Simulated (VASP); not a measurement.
# CaPd3 in VASP: a series of runs

Runs on CaPd3. Level: PBE. Tasks: single point.

Everything below comes from runs of VASP 6.6.1. Logs are shortened: lines on timing, memory, paths and dates and some standing lists are left out, and cuts for length are marked.

## Step 1: The cell of the first run

The structure is tetragonal, space group I4/mmm (No. 139). The conventional cell has a = 4.225 Å, b = 4.225 Å, c = 7.955 Å, α = 90.00°, β = 90.00°, γ = 90.00°. Ca (site symmetry 4/mmm) has 12 Pd at 2.90 to 2.99 Å within 3.8 Å. Pd (site symmetry -4m2) has 4 Ca at 2.90 Å and 8 Pd at 2.90 to 2.99 Å within 3.8 Å. Within 3.8 Å of Pd (site symmetry 4/mmm) lie 8 Pd at 2.90 Å and 4 Ca at 2.99 Å.

The cell was generated, and may not be a known phase.

## Step 2: Single point, PBE

File INCAR:

```
SYSTEM = CaPd3
PREC = Accurate
ENCUT = 520
EDIFF = 1E-6
ISMEAR = 0
SIGMA = 0.1
LREAL = .False.
LASPH = .True.
NELM = 100
ALGO = Normal
ISIF = 2
LWAVE = .False.
LCHARG = .True.
GGA = PE
LELF = .True.
LVHAR = .True.
NBANDS = 28
```

File KPOINTS:

```
Automatic mesh
0
Gamma
  6 6 6
  0 0 0
```

File POSCAR:

```
CaPd3
1.0
   -2.1126798000      2.1126798000      3.9773276000
    2.1126798000     -2.1126798000      3.9773276000
    2.1126798000      2.1126798000     -3.9773276000
Ca Pd
1 3
Direct
    0.0000000000      0.0000000000      0.0000000000
    0.7500000000      0.2500000000      0.5000000000
    0.2500000000      0.7500000000      0.5000000000
    0.5000000000      0.5000000000      0.0000000000
```

Potentials or basis: VASP PAW PBE potentials, release 64 (Ca_sv, Pd).

The run is started by

```
> cat potpaw_PBE.64/Ca_sv/POTCAR potpaw_PBE.64/Pd/POTCAR > POTCAR
> mpirun -np 1 vasp_std > vasp.out
```

OUTCAR:

```text
SYSTEM = CaPd3
   PREC = Accurate
   ENCUT = 520
   EDIFF = 1E-6
   ISMEAR = 0
   LREAL = .False.
   LASPH = .True.
   NELM = 100
   ISIF = 2
   GGA = PE

 ion  position               nearest neighbor table
   1  0.000  0.000  0.000-   2 2.90   3 2.90   2 2.90   3 2.90   2 2.90   3 2.90   2 2.90   3 2.90
                             4 2.99   4 2.99   4 2.99   4 2.99
   2  0.750  0.250  0.500-   4 2.90   1 2.90   4 2.90   1 2.90   1 2.90   4 2.90   1 2.90   4 2.90
                             3 2.99   3 2.99   3 2.99   3 2.99
   3  0.250  0.750  0.500-   1 2.90   4 2.90   1 2.90   4 2.90   1 2.90   4 2.90   1 2.90   4 2.90
                             2 2.99   2 2.99   2 2.99   2 2.99
   4  0.500  0.500  0.000-   3 2.90   2 2.90   3 2.90   2 2.90   2 2.90   3 2.90   2 2.90   3 2.90
                             1 2.99   1 2.99   1 2.99   1 2.99

  LATTYP: Found a body centered tetragonal cell.
 ALAT       =     4.2253596000
 C/A-ratio  =     1.8825983947

  Lattice vectors:

 A1 = (  -2.1126798000,   2.1126798000,   3.9773276000)
 A2 = (   2.1126798000,  -2.1126798000,   3.9773276000)
 A3 = (   2.1126798000,   2.1126798000,  -3.9773276000)

Analysis of symmetry for initial positions (statically):
=====================================================================
 Subroutine PRICEL returns:
 Original cell was already a primitive cell.

 Routine SETGRP: Setting up the symmetry group for a
 body centered tetragonal supercell.

 Subroutine GETGRP returns: Found 16 space group operations
 (whereof 16 operations were pure point group operations)
 out of a pool of 16 trial point group operations.

The static configuration has the point symmetry D_4h.

Analysis of symmetry for dynamics (positions and initial velocities):
=====================================================================
 Subroutine PRICEL returns:
 Original cell was already a primitive cell.

 Routine SETGRP: Setting up the symmetry group for a
 body centered tetragonal supercell.

 Subroutine GETGRP returns: Found 16 space group operations
 (whereof 16 operations were pure point group operations)
 out of a pool of 16 trial point group operations.

The dynamic configuration has the point symmetry D_4h.

 Subroutine INISYM returns: Found 16 space group operations
 (whereof 16 operations are pure point group operations),
 and found     1 'primitive' translations

----------------------------------------------------------------------------------------

                                     Primitive cell

  volume of cell :      71.0099

  direct lattice vectors                    reciprocal lattice vectors
    -2.112679800  2.112679800  3.977327600     0.000000000  0.236666247  0.125712551
     2.112679800 -2.112679800  3.977327600     0.236666247  0.000000000  0.125712551
     2.112679800  2.112679800 -3.977327600     0.236666247  0.236666247  0.000000000

  length of vectors
     4.974531808  4.974531808  4.974531808     0.267982384  0.267982384  0.334696617

  position of ions in fractional coordinates (direct lattice)
     0.000000000  0.000000000  0.000000000
     0.750000000  0.250000000  0.500000000
     0.250000000  0.750000000  0.500000000
     0.500000000  0.500000000  0.000000000

  ion indices of the primitive-cell ions
   primitive index   ion index
                 1           1
                 2           2
                 3           3
                 4           4

----------------------------------------------------------------------------------------

 KPOINTS: Automatic mesh

Automatic generation of k-mesh.
 Grid dimensions read from file:
 generate k-points for:    6    6    6

 Generating k-lattice:

  Cartesian coordinates                     Fractional coordinates (reciprocal lattice)
     0.000000000  0.039444375  0.020952092     0.166666667  0.000000000 -0.000000000
     0.039444375  0.000000000  0.020952092     0.000000000  0.166666667 -0.000000000
     0.039444375  0.039444375  0.000000000     0.000000000  0.000000000  0.166666667

  Length of vectors
     0.044663731  0.044663731  0.055782769

  Shift w.r.t. Gamma in fractional coordinates (k-lattice)
     0.000000000  0.000000000  0.000000000

 Subroutine IBZKPT returns following result:
 ===========================================

 Found     30 irreducible k-points:

 Following reciprocal coordinates:
            Coordinates               Weight
  0.000000  0.000000  0.000000      1.000000
  0.166667  0.000000 -0.000000      8.000000
  0.333333 -0.000000  0.000000      8.000000
  0.500000  0.000000  0.000000      4.000000
  0.166667  0.166667 -0.000000      8.000000
  0.333333  0.166667  0.000000     16.000000
[... 16 lines left out ...]
 -0.333333 -0.333333  0.166667      8.000000
 -0.166667 -0.333333  0.166667      8.000000
 [... further k-points ...]
   k-points           NKPTS =     30   k-points in BZ     NKDIM =     30   number of bands    NBANDS=     28
   number of dos      NEDOS =    301   number of ions     NIONS =      4
   total plane-waves  NPLWV =  64000
   dimension x,y,z NGX =    40 NGY =   40 NGZ =   40
   dimension x,y,z NGXF=    80 NGYF=   80 NGZF=   80
   ions per type =               1   3
   NGX,Y,Z   is equivalent  to a cutoff of  13.37, 13.37, 13.37 a.u.
   NGXF,Y,Z  is equivalent  to a cutoff of  26.74, 26.74, 26.74 a.u.
 SYSTEM =  CaPd3
   PREC   = accura    normal or accurate (medium, high low for compatibility)
   ISTART =      0    job   : 0-new  1-cont  2-samecut
   ICHARG =      2    charge: 1-file 2-atom 10-const
   ISPIN  =      1    spin polarized calculation?
   LNONCOLLINEAR =      F non collinear calculations
   LSORBIT =      F    spin-orbit coupling
   LASPH  =      T    aspherical Exc in radial PAW
   ENCUT  =  520.0 eV  38.22 Ry    6.18 a.u.   9.25  9.25  9.25*2*pi/ulx,y,z
   NELM   =    100;   NELMIN=  2; NELMDL= -5     # of ELM steps
   EDIFF  = 0.1E-05   stopping-criterion for ELM
   LREAL  =      F    real-space projection
   EDIFFG = 0.1E-04   stopping-criterion for IOM
   NSW    =      0    number of steps for IOM
   IBRION =     -1    ionic relax: 0-MD 1-quasi-New 2-CG
   NFREE  =      0    steps in history (QN), initial steepest desc. (CG)
   ISIF   =      2    stress and relaxation
   ISYM   =      2    0-nonsym 1-usesym 2-fastsym
   POTIM  = 0.5000    time-step for ionic-motion
   TEBEG  =    0.0;   TEEND  =   0.0 temperature during run
   PSTRESS=    0.0 pullay stress
   NELECT =      40.0000    total number of electrons
   NUPDOWN=      -1.0000    fix difference up-down
   EMIN   =  10.00;   EMAX   =-10.00  energy-range for DOS
   EFERMI =   0.00;   METHOD = LEGACY
   ISMEAR =     0;   SIGMA  =   0.10  broadening in eV -4-tet -1-fermi 0-gaus
   EFERMI_NEDOS =   21; number of points for ismear=-14 and -15
   IALGO  =     38    algorithm
   IMIX   =      4    mixing-type and parameters
     AMIX     =   0.40;   BMIX     =  1.00
     AMIX_MAG =   1.60;   BMIX_MAG =  1.00
  volume/ion in A,a.u.               =      17.75       119.80
  Fermi-wavevector in a.u.,A,eV,Ry     =   1.352037  2.554980 24.871507  1.828004
  Thomas-Fermi vector in A             =   2.479409
   LORBIT       =      0    0 simple, 1 ext, 2 COOP (PROOUT), +10 PAW based schemes
   GGA     = PE    functional components
   LHFCALC =     F    Hartree Fock is set to
   AEXX    =    0.0000 exact exchange contribution
   IVDW    =     0    specifies the selected vdW correction
   LEPSILON=     F    determine dielectric tensor
   LRPA    =     F    only Hartree local field effects (RPA)
 non-spin polarized calculation
 Gauss-broadening in eV      SIGMA  =   0.10
  energy-cutoff  :      520.00
  volume of cell :       71.01
 maximum number of plane-waves:      1926
 NGX is ok and might be reduce to    40
   NGX = 19   NGY = 19   NGZ = 19

 number of electron      40.0000000 magnetization

 Free energy of the ion-electron system (eV)
  ---------------------------------------------------
  ext. energy  EPLUGINS =         0.00000000
  ---------------------------------------------------
  free energy    TOTEN  =       -19.40465444 eV

  energy without entropy =      -19.39718450  energy(sigma->0) =      -19.40091947

 E-fermi :   6.9023     XC(G=0): -11.7394

 val. band max:        6.8900487334   @ k =   0.0000   0.0000   0.0000
 cond. band min:       7.0695855429   @ k =  -0.3333   0.3333   0.3333
 fundamental gap:      0.1795368095
 Fermi energy:         6.9022902882

 k-point     1 :       0.0000    0.0000    0.0000
  band No.  band energies     occupation
      1     -32.6228      2.00000
      2     -13.7373      2.00000
      3     -13.7172      2.00000
      4     -13.7172      2.00000
      5       1.2615      2.00000
      6       3.0116      2.00000
[... 20 lines left out ...]
     27      14.8784      0.00000
     28      15.4274      0.00000

 k-point     2 :       0.1667    0.0000   -0.0000
  band No.  band energies     occupation
      1     -32.6220      2.00000
      2     -13.7394      2.00000
      3     -13.7299      2.00000
      4     -13.7178      2.00000
      5       1.6285      2.00000
      6       3.1992      2.00000
[... 20 lines left out ...]
     27      14.3323      0.00000
     28      15.1980      0.00000

 k-point     3 :       0.3333   -0.0000    0.0000
  band No.  band energies     occupation
      1     -32.6203      2.00000
      2     -13.7574      2.00000
      3     -13.7410      2.00000
      4     -13.7191      2.00000
      5       2.5809      2.00000
      6       3.6022      2.00000
[... 20 lines left out ...]
     27      13.1727      0.00000
     28      15.2788      0.00000

 k-point     4 :       0.5000    0.0000    0.0000
  band No.  band energies     occupation
      1     -32.6194      2.00000
      2     -13.7700      2.00000
      3     -13.7427      2.00000
      4     -13.7197      2.00000
      5       3.3802      2.00000
      6       3.7931      2.00000
[... 578 lines left out ...]
     27      12.7656      0.00000
     28      14.9034      0.00000

 k-point    23 :      -0.3333   -0.3333    0.1667
  band No.  band energies     occupation
      1     -32.6204      2.00000
      2     -13.7515      2.00000
      3     -13.7294      2.00000
      4     -13.7255      2.00000
      5       2.7809      2.00000
      6       3.3338      2.00000
[... 20 lines left out ...]
     27      13.2655      0.00000
     28      13.8320      0.00000

 k-point    24 :      -0.1667   -0.3333    0.1667
  band No.  band energies     occupation
      1     -32.6213      2.00000
      2     -13.7484      2.00000
      3     -13.7280      2.00000
      4     -13.7163      2.00000
      5       2.2101      2.00000
      6       3.3633      2.00000
[... 20 lines left out ...]
     27      13.6603      0.00000
     28      14.6606      0.00000

 [... further k-points ...]
[... 5 lines left out ...]
  --------------------------------------------------------------------------------------
  -------------------------------------------------------------------------------------
  Total        0.0384175      0.0384175      0.0630032      0.0000000     -0.0000000     -0.0000000
  in kB        0.8668035      0.8668035      1.4215257      0.0000000     -0.0000000     -0.0000000
  external PRESSURE =       1.0517109 kB  Pullay stress =       0.0000000 kB

 VOLUME and BASIS-vectors are now :
 -----------------------------------------------------------------------------
  energy-cutoff  :      520.00
  volume of cell :       71.01
      direct lattice vectors                 reciprocal lattice vectors
    -2.112679800  2.112679800  3.977327600     0.000000000  0.236666247  0.125712551
     2.112679800 -2.112679800  3.977327600     0.236666247  0.000000000  0.125712551
     2.112679800  2.112679800 -3.977327600     0.236666247  0.236666247  0.000000000

 POSITION                                       TOTAL-FORCE (eV/Angst)
 -----------------------------------------------------------------------------------
      0.00000      0.00000      0.00000        -0.000000      0.000000     -0.000000
      0.00000      2.11268      1.98866        -0.000000     -0.000000      0.000000
      2.11268      0.00000      1.98866         0.000000     -0.000000      0.000000
      0.00000      0.00000      3.97733        -0.000000      0.000000     -0.000000
 -----------------------------------------------------------------------------------
    total drift:                               -0.000000     -0.000000      0.000000

  FREE ENERGIE OF THE ION-ELECTRON SYSTEM (eV)
  ---------------------------------------------------
  free  energy   TOTEN  =       -19.4046544352 eV

  energy  without entropy=      -19.3971844972  energy(sigma->0) =      -19.40091947
```

It took 1.9 min on 1 thread of Intel Xeon 6975P-C (Granite Rapids), shared host; peak memory 0.25 GiB.

What came out:

```
Free energy            : -19.4047 eV
Pressure               : 0.1 GPa
Band gap on the k mesh : zero (bands 20 and 21 overlap by 0.37 eV)
```

Levels at points of the mesh, in eV from the Fermi level:
```
           k point  band 18  band 19  band 20  band 21  band 22  band 23
(0.00, 0.00, 0.00)    -0.89    -0.74    -0.01     3.95     3.96     3.96
(0.50, 0.00, 0.00)    -1.08    -1.01    -0.32     0.26     2.10     3.66
(0.50, 0.50, 0.00)    -0.60    -0.39    -0.21     1.51     1.80     1.84
(0.50, 0.50, 0.50)    -0.43    -0.43    -0.35    -0.02     3.36     3.36
```

## Step 3: Single point, PBE

File INCAR:

```
SYSTEM = CaPd3
PREC     = Accurate       ! precision mode
ENCUT    = 520            ! plane-wave cutoff, eV
EDIFF    = 1E-7           ! SCF threshold, eV
ISMEAR   = 0              ! smearing method
SIGMA    = 0.2            ! smearing width, eV
LREAL    = .FALSE.        ! projectors in reciprocal space
LASPH    = .TRUE.         ! aspherical terms in the spheres
NELM     = 60             ! most SCF steps
ALGO     = Fast           ! electronic algorithm
ISIF     = 2              ! what is computed and relaxed
LWAVE    = .FALSE.        ! write WAVECAR
LCHARG   = .FALSE.        ! write CHGCAR
GGA      = PE             ! functional
NBANDS   = 50             ! bands
```

File KPOINTS:

```
Automatic mesh
0
G
  4 4 4
  0 0 0
```

File POSCAR:

```
CaPd3
1.0
    2.1126798000     -2.1126798000     -3.9773276000
    2.1126798000     -2.1126798000      3.9773276000
   -4.2253596000     -4.2253596000      0.0000000000
Ca Pd
2 6
Direct
    0.0000000000      0.0000000000      0.0000000000
    0.5000000000      0.5000000000      0.5000000000
    0.5000000000      0.0000000000      0.7500000000
    0.0000000000      0.5000000000      0.2500000000
    1.0000000000      0.5000000000      0.7500000000
    0.5000000000      0.0000000000      0.2500000000
    0.5000000000      0.5000000000      1.0000000000
    1.0000000000      0.0000000000      0.5000000000
```

Potentials or basis: VASP PAW PBE potentials, release 64 (Ca_sv, Pd).

The run is started by

```
> cat potpaw_PBE.64/Ca_sv/POTCAR potpaw_PBE.64/Pd/POTCAR > POTCAR
> mpirun -np 1 vasp_std > vasp.out
```

OUTCAR:

```text
SYSTEM = CaPd3
   PREC = Accurate
   ENCUT = 520
   EDIFF = 1E-7
   ISMEAR = 0
   LREAL = .FALSE.
   LASPH = .TRUE.
   NELM = 60
   ISIF = 2
   GGA = PE

 ion  position               nearest neighbor table
   1  0.000  0.000  0.000-   3 2.90   4 2.90   5 2.90   6 2.90   4 2.90   5 2.90   3 2.90   6 2.90
                             8 2.99   8 2.99   7 2.99   7 2.99
   2  0.500  0.500  0.500-   3 2.90   4 2.90   5 2.90   6 2.90   3 2.90   6 2.90   4 2.90   5 2.90
                             8 2.99   7 2.99   7 2.99   8 2.99
   3  0.500  0.000  0.750-   1 2.90   2 2.90   7 2.90   8 2.90   2 2.90   7 2.90   1 2.90   8 2.90
                             6 2.99   6 2.99   5 2.99   5 2.99
   4  0.000  0.500  0.250-   1 2.90   2 2.90   7 2.90   8 2.90   1 2.90   8 2.90   2 2.90   7 2.90
                             6 2.99   5 2.99   5 2.99   6 2.99
   5  0.000  0.500  0.750-   1 2.90   2 2.90   7 2.90   8 2.90   1 2.90   8 2.90   2 2.90   7 2.90
                             4 2.99   4 2.99   3 2.99   3 2.99
   6  0.500  0.000  0.250-   1 2.90   2 2.90   7 2.90   8 2.90   2 2.90   7 2.90   1 2.90   8 2.90
                             4 2.99   3 2.99   3 2.99   4 2.99
   7  0.500  0.500  0.000-   3 2.90   4 2.90   5 2.90   6 2.90   3 2.90   6 2.90   4 2.90   5 2.90
[... 224 lines left out ...]
      3     -13.7693      2.00000
      4     -13.7518      2.00000
      5     -13.7439      2.00000
      6     -13.7425      2.00000
[... 1102 lines left out ...]
     49      12.1687      0.00000
     50      12.2400      0.00000

------------------------ aborting loop because EDIFF is reached ----------------------------------------

  FORCE on cell =-STRESS in cart. coord.  units (eV):
  Direction    XX          YY          ZZ          XY          YZ          ZX
  --------------------------------------------------------------------------------------
  -------------------------------------------------------------------------------------
  Total        0.1689305      0.1689305      0.0444610     -0.0674206      0.0000000      0.0000000
  in kB        1.9057680      1.9057680      0.5015816     -0.7605965      0.0000000      0.0000000
  external PRESSURE =       1.4377058 kB  Pullay stress =       0.0000000 kB

 VOLUME and BASIS-vectors are now :
 -----------------------------------------------------------------------------
  energy-cutoff  :      520.00
  volume of cell :      142.02
      direct lattice vectors                 reciprocal lattice vectors
     2.112679800 -2.112679800 -3.977327600     0.118333124 -0.118333124 -0.125712551
     2.112679800 -2.112679800  3.977327600     0.118333124 -0.118333124  0.125712551
    -4.225359600 -4.225359600  0.000000000    -0.118333124 -0.118333124  0.000000000

 POSITION                                       TOTAL-FORCE (eV/Angst)
 -----------------------------------------------------------------------------------
      0.00000      0.00000      0.00000         0.000000      0.000000      0.000000
      0.00000     -4.22536      0.00000         0.000000      0.000000      0.000000
     -2.11268     -4.22536     -1.98866        -0.000000     -0.000000     -0.000000
      0.00000     -2.11268      1.98866        -0.000000     -0.000000      0.000000
     -2.11268     -4.22536      1.98866         0.000000      0.000000     -0.000000
      0.00000     -2.11268     -1.98866        -0.000000     -0.000000      0.000000
      2.11268     -2.11268      0.00000         0.000000      0.000000      0.000000
     -2.11268     -2.11268      0.00000         0.000000      0.000000      0.000000
 -----------------------------------------------------------------------------------
    total drift:                                0.000000      0.000000      0.000000

  FREE ENERGIE OF THE ION-ELECTRON SYSTEM (eV)
  ---------------------------------------------------
  free  energy   TOTEN  =       -38.8351206457 eV

  energy  without entropy=      -38.7750164619  energy(sigma->0) =      -38.80506855
```

OSZICAR:

```text
N       E                     dE             d eps       ncg     rms          rms(c)
DAV:   1     0.648291865522E+03    0.64829E+03   -0.40155E+04  2100   0.159E+03
DAV:   2    -0.627260445782E+01   -0.65456E+03   -0.62732E+03  2204   0.401E+02
DAV:   3    -0.390283132197E+02   -0.32756E+02   -0.31074E+02  3214   0.795E+01
[... 11 lines left out ...]
RMM:  15    -0.388351183474E+02   -0.46738E-05   -0.46134E-05  3740   0.156E-02    0.156E-03
RMM:  16    -0.388351198827E+02   -0.15353E-05   -0.16115E-05  3277   0.889E-03    0.877E-04
RMM:  17    -0.388351204376E+02   -0.55499E-06   -0.54366E-06  2759   0.531E-03    0.423E-04
RMM:  18    -0.388351205997E+02   -0.16208E-06   -0.15950E-06  2355   0.351E-03    0.414E-04
RMM:  19    -0.388351206457E+02   -0.45972E-07   -0.57969E-07  2008   0.294E-03
   1 F= -.38835121E+02 E0= -.38805069E+02  d E =-.601042E-01
```

stdout:

```text
[... 21 lines left out ...]
```

It took 5.4 min on 1 thread of Intel Xeon 6975P-C (Granite Rapids), shared host; peak memory 0.31 GiB.

Results:

| Property | Result |
| --- | --- |
| Free energy | -38.8351 eV |
| Pressure | 0.1 GPa |
| Band gap on the k mesh | zero (bands 40 and 41 overlap by 0.16 eV) |

(Continued in part 2 of 2.)

The gap in the log of VASP goes by the Fermi energy; the results here count the filled bands.